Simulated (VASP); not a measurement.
Input of a VASP 6.6.1 run:

The input INCAR:

```
ALGO = Normal
EDIFF = 1E-6
ENCUT = 400
GGA = PE
GGA_COMPAT = False
ISIF = 2
ISMEAR = -1
ISPIN = 2
LASPH = True
LCHARG = False
LMAXMIX = 4
LORBIT = 11
LREAL = False
LWAVE = False
MAGMOM = 1 -1
NBANDS = 21
NELM = 200
PREC = Accurate
SIGMA = 0.1
```

Contents of KPOINTS:

```
k-points
0
Gamma
  1 1 1
```

The input POSCAR:

```
YIr
1.0
   11.0000000000      0.0000000000      0.0000000000
    0.0000000000     11.0000000000      0.0000000000
    0.0000000000      0.0000000000     11.0000000000
Ir Y
1 1
Direct
    0.5000000000      0.5000000000      0.3909090909
    0.5000000000      0.5000000000      0.6090909091
```

Potentials or basis: VASP PAW PBE potentials, release 64 (Ir, Y_sv).

Command:

```console
$ cat potpaw_PBE.64/Ir/POTCAR potpaw_PBE.64/Y_sv/POTCAR > POTCAR
$ mpirun -np 1 vasp_gam > vasp.out
```

Task: Predict the gap between the frontier levels.

Result: 0.61 eV.

Task: Estimate the largest force.

Result: 3.676 eV/Å.

Task: Estimate the net moment.

Result: 0.00 μB per cell.

Forces in eV/Å, atoms in the order of the input:
```
Ir   0.000  0.000  3.676
Y    0.000  0.000 -3.676
```

Caveat: spin-orbit coupling is left out, which moves the levels of the heavy elements.

Run time: the PBE single point behind this (2 atoms in its input) took 4.1 min on one MPI rank of Intel Xeon (Emerald Rapids). The host was shared with other jobs, which can slow a run.
